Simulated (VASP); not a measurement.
Here is a VASP 6.6.1 calculation.

File INCAR:

```
ALGO = Normal ; DIPOL = 0.5 0.5 0.500
EDIFF = 1E-6 ; ENCUT = 520
GGA = PE ; GGA_COMPAT = False
IDIPOL = 3 ; ISIF = 2
ISMEAR = 0 ; IVDW = 12
LASPH = True ; LCHARG = True
LDIPOL = True ; LELF = True
LREAL = False ; LVACPOTAV = True
LVHAR = True ; LWAVE = False
NBANDS = 18 ; NELM = 120
NELMDL = -8 ; PREC = Accurate
SIGMA = 0.02
```

KPOINTS

```
k-points
0
Gamma
  9 9 1
```

Contents of POSCAR:

```
HfO2
1.0
    3.2430000000      0.0000000000      0.0000000000
   -1.6215000000      2.8085203845      0.0000000000
    0.0000000000      0.0000000000     32.0000000000
Hf O
1 2
Direct
    0.0000000000      0.0000000000      0.5000000000
    0.3333333333      0.6666666667      0.5304218750
    0.6666666667      0.3333333333      0.4695781250
```

Potentials or basis: VASP PAW PBE potentials, release 64 (Hf_pv, O).

Launch:

```bash
$ cat potpaw_PBE.64/Hf_pv/POTCAR potpaw_PBE.64/O/POTCAR > POTCAR
$ mpirun -np 1 vasp_std > vasp.out
```

**Question.** Predict the band gap on the k mesh.

**Answer.** 4.88 eV (least direct gap 5.08 eV).

**Question.** Predict the dispersion energy per atom.

**Answer.** -0.107 eV.

**Question.** Predict the ionisation potential of the upper face.

**Answer.** 7.93 eV.

**Question.** Predict the largest force.

**Answer.** 0.208 eV/Å.

Forces in eV/Å, atoms in the order of the input:
```
Hf   0.000  0.000  0.000
O    0.000  0.000 -0.208
O    0.000  0.000  0.208
```

Caveat: spin-orbit coupling is left out, which moves the levels of the heavy elements.

Timing: the PBE+D3(BJ) single point behind this (3 atoms in its input) took 2.5 min of wall time on one MPI rank of Intel Xeon 8481C. The host was shared with other jobs.
